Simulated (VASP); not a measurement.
# Si3Cl in VASP: single point with PBE

Aim: the single point of Si3Cl with PBE.

All numbers are computed with VASP 6.6.1; they aren't measurements. Logs are shortened: lines on timing, memory, paths and dates and some standing lists are left out, and cuts for length are marked.

## 1. The cell of the first run

The cell holds a slab with vacuum, 16 atoms: a = 7.735 Å, b = 3.868 Å, c = 24.706 Å, α = 90.00°, β = 90.00°, γ = 90.00°.

## 2. Single point, PBE

The input, INCAR:

```
PREC = Accurate ; ENCUT = 400
EDIFF = 1E-6 ; ISMEAR = 0
SIGMA = 0.03 ; LREAL = False
LASPH = True ; NELM = 120
ALGO = Normal ; ISIF = 2
LWAVE = False ; LCHARG = False
LDIPOL = True ; IDIPOL = 3
DIPOL = 0.5 0.5 0.500 ; GGA = PE
NBANDS = 52 ; GGA_COMPAT = False
NELMDL = -8
```

The input, KPOINTS:

```
Automatic mesh
0
Gamma
  4 8 1
```

The input, POSCAR:

```
Si3Cl
1.0
    7.7352697366      0.0000000000      0.0000000000
    0.0000000000      3.8676348683      0.0000000000
    0.0000000000      0.0000000000     24.7058770879
Si Cl
12 4
Direct
   -0.0914295891      0.0000000000      0.3672644516
    0.5914295891      1.0000000000      0.3672644516
    0.5080060731      0.5000000000      0.4163058623
   -0.0080060731      0.5000000000      0.4163058623
    0.2500000000      0.5000000000      0.4708028813
    0.7500000000      0.5000000000      0.4736687297
    0.7500000000      1.0000000000      0.5263312963
    0.2500000000      0.0000000000      0.5291970953
    0.5080060475      0.0000000000      0.5836941161
   -0.0080060475      0.0000000000      0.5836941161
   -0.0914294727      0.5000000000      0.6327356209
    0.5914294727      0.5000000000      0.6327356209
   -0.0045375129      0.5000000000      0.7121375111
    0.5045375129      0.5000000000      0.7121375111
   -0.0045378761      0.0000000000      0.2878624367
    0.5045378761      1.0000000000      0.2878624367
```

Potentials or basis: VASP PAW PBE potentials, release 64 (Si, Cl).

Launch:

```console
$ cat potpaw_PBE.64/Si/POTCAR potpaw_PBE.64/Cl/POTCAR > POTCAR
$ mpirun -np 1 vasp_std > vasp.out
```

OUTCAR:

```text
PREC = Accurate
   ENCUT = 400
   EDIFF = 1E-6
   ISMEAR = 0
   LREAL = False
   LASPH = True
   NELM = 120
   ISIF = 2
   GGA = PE
   NELMDL = -8

 ion  position               nearest neighbor table
   1  0.909  0.000  0.367-  15 2.07   4 2.37   4 2.37   2 2.45
   2  0.591  0.000  0.367-  16 2.07   3 2.37   3 2.37   1 2.45
   3  0.508  0.500  0.416-   6 2.35   2 2.37   2 2.37   5 2.41
   4  0.992  0.500  0.416-   6 2.35   1 2.37   1 2.37   5 2.41
   5  0.250  0.500  0.471-   3 2.41   4 2.41   8 2.41   8 2.41
   6  0.750  0.500  0.474-   7 2.33   7 2.33   3 2.35   4 2.35
   7  0.750  0.000  0.526-   6 2.33   6 2.33  10 2.35   9 2.35
   8  0.250  0.000  0.529-   9 2.41  10 2.41   5 2.41   5 2.41
   9  0.508  0.000  0.584-   7 2.35  12 2.37  12 2.37   8 2.41
  10  0.992  0.000  0.584-   7 2.35  11 2.37  11 2.37   8 2.41
  11  0.909  0.500  0.633-  13 2.07  10 2.37  10 2.37  12 2.45
  12  0.591  0.500  0.633-  14 2.07   9 2.37   9 2.37  11 2.45
  13  0.995  0.500  0.712-  11 2.07
  14  0.505  0.500  0.712-  12 2.07
  15  0.995  0.000  0.288-   1 2.07
  16  0.505  0.000  0.288-   2 2.07

  LATTYP: Found a simple orthorhombic cell.
 ALAT       =     3.8676348683
 B/A-ratio  =     2.0000000000
 C/A-ratio  =     6.3878514723

  Lattice vectors:

 A1 = (   0.0000000000,  -3.8676348683,   0.0000000000)
 A2 = (   7.7352697366,   0.0000000000,   0.0000000000)
 A3 = (   0.0000000000,   0.0000000000,  24.7058770879)

Analysis of symmetry for initial positions (statically):
=====================================================================
 Subroutine PRICEL returns:
 Original cell was already a primitive cell.

 Routine SETGRP: Setting up the symmetry group for a
 simple orthorhombic supercell.

 Subroutine GETGRP returns: Found  8 space group operations
 (whereof  2 operations were pure point group operations)
 out of a pool of  8 trial point group operations.

The static configuration has the point symmetry C_1h.
 The point group associated with its full space group is D_2h.

Analysis of symmetry for dynamics (positions and initial velocities):
=====================================================================
 Subroutine PRICEL returns:
 Original cell was already a primitive cell.

 Routine SETGRP: Setting up the symmetry group for a
 simple orthorhombic supercell.

 Subroutine GETGRP returns: Found  8 space group operations
 (whereof  2 operations were pure point group operations)
 out of a pool of  8 trial point group operations.

The dynamic configuration has the point symmetry C_1h.
 The point group associated with its full space group is D_2h.

 Subroutine INISYM returns: Found  8 space group operations
 (whereof  2 operations are pure point group operations),
 and found     1 'primitive' translations

----------------------------------------------------------------------------------------

                                     Primitive cell

  volume of cell :     739.1306

  direct lattice vectors                    reciprocal lattice vectors
     7.735269737  0.000000000  0.000000000     0.129277974  0.000000000  0.000000000
     0.000000000  3.867634868  0.000000000     0.000000000  0.258555948  0.000000000
     0.000000000  0.000000000 24.705877088     0.000000000  0.000000000  0.040476199

  length of vectors
     7.735269737  3.867634868 24.705877088     0.129277974  0.258555948  0.040476199

  position of ions in fractional coordinates (direct lattice)
     0.908570411  0.000000000  0.367264452
     0.591429589  0.000000000  0.367264452
     0.508006073  0.500000000  0.416305862
     0.991993927  0.500000000  0.416305862
     0.250000000  0.500000000  0.470802881
     0.750000000  0.500000000  0.473668730
[... 8 lines left out ...]
     0.995462124  0.000000000  0.287862437
     0.504537876  0.000000000  0.287862437

  ion indices of the primitive-cell ions
   primitive index   ion index
                 1           1
                 2           2
                 3           3
                 4           4
                 5           5
                 6           6
[... 8 lines left out ...]
                15          15
                16          16

----------------------------------------------------------------------------------------

 KPOINTS: Automatic mesh

Automatic generation of k-mesh.
 Grid dimensions read from file:
 generate k-points for:    4    8    1

 Generating k-lattice:

  Cartesian coordinates                     Fractional coordinates (reciprocal lattice)
     0.032319494  0.000000000  0.000000000     0.250000000  0.000000000  0.000000000
     0.000000000  0.032319494  0.000000000     0.000000000  0.125000000  0.000000000
     0.000000000  0.000000000  0.040476199     0.000000000  0.000000000  1.000000000

  Length of vectors
     0.032319494  0.032319494  0.040476199

  Shift w.r.t. Gamma in fractional coordinates (k-lattice)
     0.000000000  0.000000000  0.000000000

 Subroutine IBZKPT returns following result:
 ===========================================

 Found     15 irreducible k-points:

 Following reciprocal coordinates:
            Coordinates               Weight
  0.000000  0.000000  0.000000      1.000000
  0.250000  0.000000  0.000000      2.000000
  0.500000  0.000000  0.000000      1.000000
  0.000000  0.125000  0.000000      2.000000
  0.250000  0.125000  0.000000      4.000000
  0.500000  0.125000  0.000000      2.000000
  0.000000  0.250000  0.000000      2.000000
  0.250000  0.250000  0.000000      4.000000
  0.500000  0.250000  0.000000      2.000000
  0.000000  0.375000  0.000000      2.000000
  0.250000  0.375000  0.000000      4.000000
  0.500000  0.375000  0.000000      2.000000
  0.000000  0.500000  0.000000      1.000000
  0.250000  0.500000  0.000000      2.000000
  0.500000  0.500000  0.000000      1.000000
   k-points           NKPTS =     15   k-points in BZ     NKDIM =     15   number of bands    NBANDS=     52
   number of dos      NEDOS =    301   number of ions     NIONS =     16
   total plane-waves  NPLWV = 226800
   dimension x,y,z NGX =    50 NGY =   28 NGZ =  162
   dimension x,y,z NGXF=   100 NGYF=   56 NGZF=  324
   ions per type =              12   4
   NGX,Y,Z   is equivalent  to a cutoff of  10.75, 12.04, 10.90 a.u.
   NGXF,Y,Z  is equivalent  to a cutoff of  21.49, 24.07, 21.80 a.u.
 SYSTEM =  unknown system
   PREC   = accura    normal or accurate (medium, high low for compatibility)
   ISTART =      0    job   : 0-new  1-cont  2-samecut
   ICHARG =      2    charge: 1-file 2-atom 10-const
   ISPIN  =      1    spin polarized calculation?
   LNONCOLLINEAR =      F non collinear calculations
   LSORBIT =      F    spin-orbit coupling
   LASPH  =      T    aspherical Exc in radial PAW
   ENCUT  =  400.0 eV  29.40 Ry    5.42 a.u.  12.61  6.31 40.29*2*pi/ulx,y,z
   NELM   =    120;   NELMIN=  2; NELMDL= -8     # of ELM steps
   EDIFF  = 0.1E-05   stopping-criterion for ELM
   LREAL  =      F    real-space projection
   EDIFFG = 0.1E-04   stopping-criterion for IOM
   NSW    =      0    number of steps for IOM
   IBRION =     -1    ionic relax: 0-MD 1-quasi-New 2-CG
   NFREE  =      0    steps in history (QN), initial steepest desc. (CG)
   ISIF   =      2    stress and relaxation
   ISYM   =      2    0-nonsym 1-usesym 2-fastsym
   POTIM  = 0.5000    time-step for ionic-motion
   TEBEG  =    0.0;   TEEND  =   0.0 temperature during run
   PSTRESS=    0.0 pullay stress
   NELECT =      76.0000    total number of electrons
   NUPDOWN=      -1.0000    fix difference up-down
   EMIN   =  10.00;   EMAX   =-10.00  energy-range for DOS
   EFERMI =   0.00;   METHOD = LEGACY
   ISMEAR =     0;   SIGMA  =   0.03  broadening in eV -4-tet -1-fermi 0-gaus
   EFERMI_NEDOS =   21; number of points for ismear=-14 and -15
   IALGO  =     38    algorithm
   IMIX   =      4    mixing-type and parameters
     AMIX     =   0.40;   BMIX     =  1.00
     AMIX_MAG =   1.60;   BMIX_MAG =  1.00
  volume/ion in A,a.u.               =      46.20       311.74
  Fermi-wavevector in a.u.,A,eV,Ry     =   0.766959  1.449343  8.003307  0.588227
  Thomas-Fermi vector in A             =   1.867412
   LORBIT       =      0    0 simple, 1 ext, 2 COOP (PROOUT), +10 PAW based schemes
   GGA     = PE    functional components
   LHFCALC =     F    Hartree Fock is set to
   AEXX    =    0.0000 exact exchange contribution
   IVDW    =     0    specifies the selected vdW correction
   LEPSILON=     F    determine dielectric tensor
   LRPA    =     F    only Hartree local field effects (RPA)
 non-spin polarized calculation
 Gauss-broadening in eV      SIGMA  =   0.03
  energy-cutoff  :      400.00
  volume of cell :      739.13
 maximum number of plane-waves:     13486
   NGX = 25   NGY = 13   NGZ = 81

 dipolmoment           0.000000      0.000000     -0.000000 electrons x Angstroem

 number of electron      76.0000016 magnetization

 dipolmoment           0.000000      0.000000      0.000010 electrons x Angstroem

 Free energy of the ion-electron system (eV)
  ---------------------------------------------------
  ext. energy  EPLUGINS =         0.00000000
  ---------------------------------------------------
  free energy    TOTEN  =       -77.30451747 eV

  energy without entropy =      -77.30451747  energy(sigma->0) =      -77.30451747

 E-fermi :  -1.0250     XC(G=0):  -4.7389

 val. band max:       -1.1785179710   @ k =   0.5000   0.0000   0.0000
 cond. band min:      -0.2470538212   @ k =   0.0000   0.0000   0.0000
 fundamental gap:      0.9314641498
 Fermi energy:        -1.0250469893

 k-point     1 :       0.0000    0.0000    0.0000
  band No.  band energies     occupation
      1     -16.6831      2.00000
      2     -16.6827      2.00000
      3     -16.5270      2.00000
      4     -16.5270      2.00000
      5     -12.4953      2.00000
      6     -11.5978      2.00000
[... 42 lines left out ...]
     49       2.2993      0.00000
     50       2.5630      0.00000

 k-point     2 :       0.2500    0.0000    0.0000
  band No.  band energies     occupation
      1     -16.6693      2.00000
      2     -16.6690      2.00000
      3     -16.5418      2.00000
      4     -16.5417      2.00000
      5     -12.3933      2.00000
      6     -11.5388      2.00000
[... 42 lines left out ...]
     49       2.3209      0.00000
     50       2.5081      0.00000

 k-point     3 :       0.5000    0.0000    0.0000
  band No.  band energies     occupation
      1     -16.6513      2.00000
      2     -16.6510      2.00000
      3     -16.5609      2.00000
      4     -16.5608      2.00000
      5     -12.2316      2.00000
      6     -11.5965      2.00000
[... 42 lines left out ...]
     49       2.7667      0.00000
     50       2.8006      0.00000

 k-point     4 :       0.0000    0.1250    0.0000
  band No.  band energies     occupation
      1     -16.6663      2.00000
      2     -16.6660      2.00000
      3     -16.5122      2.00000
      4     -16.5122      2.00000
      5     -12.3640      2.00000
      6     -11.4764      2.00000
[... 519 lines left out ...]
     49       2.7584      0.00000
     50       2.7584      0.00000

 k-point    14 :       0.2500    0.5000    0.0000
  band No.  band energies     occupation
      1     -16.5531      2.00000
      2     -16.5531      2.00000
      3     -16.4375      2.00000
      4     -16.4375      2.00000
      5     -10.5161      2.00000
      6     -10.5161      2.00000
[... 42 lines left out ...]
     49       2.8422      0.00000
     50       2.8423      0.00000

 k-point    15 :       0.5000    0.5000    0.0000
  band No.  band energies     occupation
      1     -16.5364      2.00000
      2     -16.5364      2.00000
      3     -16.4551      2.00000
      4     -16.4551      2.00000
      5     -10.2779      2.00000
      6     -10.2779      2.00000
[... 42 lines left out ...]
     49       3.1569      0.00000
     50       3.1569      0.00000
 [bands above 50 left out]

------------------------ aborting loop because EDIFF is reached ----------------------------------------

 vacuum level on the upper side and lower side of the slab       (xc-potential included)        -0.066        -0.067

  FORCE on cell =-STRESS in cart. coord.  units (eV):
  Direction    XX          YY          ZZ          XY          YZ          ZX
  --------------------------------------------------------------------------------------
  -------------------------------------------------------------------------------------
  Total       -3.8425598      0.2627593     -0.4912421      0.0000000      0.0000000     -0.0000000
  in kB       -8.3293289      0.5695706     -1.0648414      0.0000000      0.0000000     -0.0000000
  external PRESSURE =      -2.9415333 kB  Pullay stress =       0.0000000 kB

 VOLUME and BASIS-vectors are now :
 -----------------------------------------------------------------------------
  energy-cutoff  :      400.00
  volume of cell :      739.13
      direct lattice vectors                 reciprocal lattice vectors
     7.735269737  0.000000000  0.000000000     0.129277974  0.000000000  0.000000000
     0.000000000  3.867634868  0.000000000     0.000000000  0.258555948  0.000000000
     0.000000000  0.000000000 24.705877088     0.000000000  0.000000000  0.040476199

 POSITION                                       TOTAL-FORCE (eV/Angst)
 -----------------------------------------------------------------------------------
      7.02804      0.00000      9.07359         0.021839     -0.000000     -0.037627
      4.57487      0.00000      9.07359        -0.021839     -0.000000     -0.037627
      3.92956      1.93382     10.28520         0.004113     -0.000000     -0.003419
      7.67334      1.93382     10.28520        -0.004113     -0.000000     -0.003419
      1.93382      1.93382     11.63160         0.000000     -0.000000      0.001344
      5.80145      1.93382     11.70240         0.000000     -0.000000      0.008801
[... 8 lines left out ...]
      7.70017      0.00000      7.11189        -0.016650     -0.000000      0.042760
      3.90274      0.00000      7.11189         0.016650      0.000000      0.042760
 -----------------------------------------------------------------------------------
    total drift:                               -0.000981     -0.000000      0.003118

  FREE ENERGIE OF THE ION-ELECTRON SYSTEM (eV)
  ---------------------------------------------------
  free  energy   TOTEN  =       -77.3045174742 eV

  energy  without entropy=      -77.3045174742  energy(sigma->0) =      -77.30451747

 vacuum level on the upper side and lower side of the slab         4.691         4.691
```

Run time: 12 min. Hardware: 1 thread of Oxide Virtual Turin-like, shared host; peak memory 0.6 GiB.

Results:

```
Free energy            : -77.3045 eV
Largest force          : 0.046 eV/Å
Band gap on the k mesh : 0.93 eV (least direct gap 1.10 eV)
```

Forces in eV/Å, atoms in the order of the input:
```
Si   0.022  0.000 -0.038
Si  -0.022  0.000 -0.038
Si   0.004  0.000 -0.003
Si  -0.004  0.000 -0.003
Si   0.000  0.000  0.001
Si   0.000  0.000  0.009
Si   0.000  0.000 -0.009
Si   0.000  0.000 -0.001
Si   0.004  0.000  0.003
Si  -0.004  0.000  0.003
Si   0.022  0.000  0.038
Si  -0.022  0.000  0.038
Cl  -0.017  0.000 -0.043
Cl   0.017  0.000 -0.043
Cl  -0.017  0.000  0.043
Cl   0.017  0.000  0.043
```
